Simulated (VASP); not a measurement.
Here is a VASP 6.6.1 calculation.

Contents of INCAR:

```
  PREC = Accurate
  ENCUT = 520
  EDIFF = 1E-6
  ISMEAR = -1
  SIGMA = 0.02
  LREAL = False
  LASPH = True
  NELM = 150
  ALGO = Normal
  ISIF = 2
  LWAVE = False
  LCHARG = True
  LNONCOLLINEAR = True
  MAGMOM = 0 0 0 0 0 0 0 0 0
  LORBIT = 11
  LSORBIT = True
  GGA_COMPAT = False
  LORBMOM = True
  LMAXMIX = 4
  LDIPOL = True
  IDIPOL = 3
  DIPOL = 0.5 0.5 0.285
  GGA = PE
  LVHAR = True
  LVACPOTAV = True
  NBANDS = 37
```

KPOINTS

```
regular mesh
0
Gamma
  12 12 1
```

The input POSCAR:

```
TiTe2
1.0
    3.7673810846      0.0000000000      0.0000000000
   -1.8836905423      3.2626477250      0.0000000000
    0.0000000000      0.0000000000     31.5739865632
Ti Te
1 2
Direct
    0.3333333333      0.6666666667      0.2850447783
    0.6666666667      0.3333333333      0.3408505278
    0.6666666667      0.3333333333      0.2292390288
```

Potentials or basis: VASP PAW PBE potentials, release 64 (Ti_sv, Te).

The run is started by

```console
$ cat potpaw_PBE.64/Ti_sv/POTCAR potpaw_PBE.64/Te/POTCAR > POTCAR
$ mpirun -np 1 vasp_ncl > vasp.out
```

(1) What does it give for the largest force?

(2) What does it give for the net moment?

## Answers

(1) 0.218 eV/Å.

(2) 0.00 μB per cell.

Cost: the PBE single point with spin-orbit coupling behind this (3 atoms in its input) took 47 min (wall time) on one MPI rank of virtual AMD Turin. The host was shared with other jobs, which can slow a run.
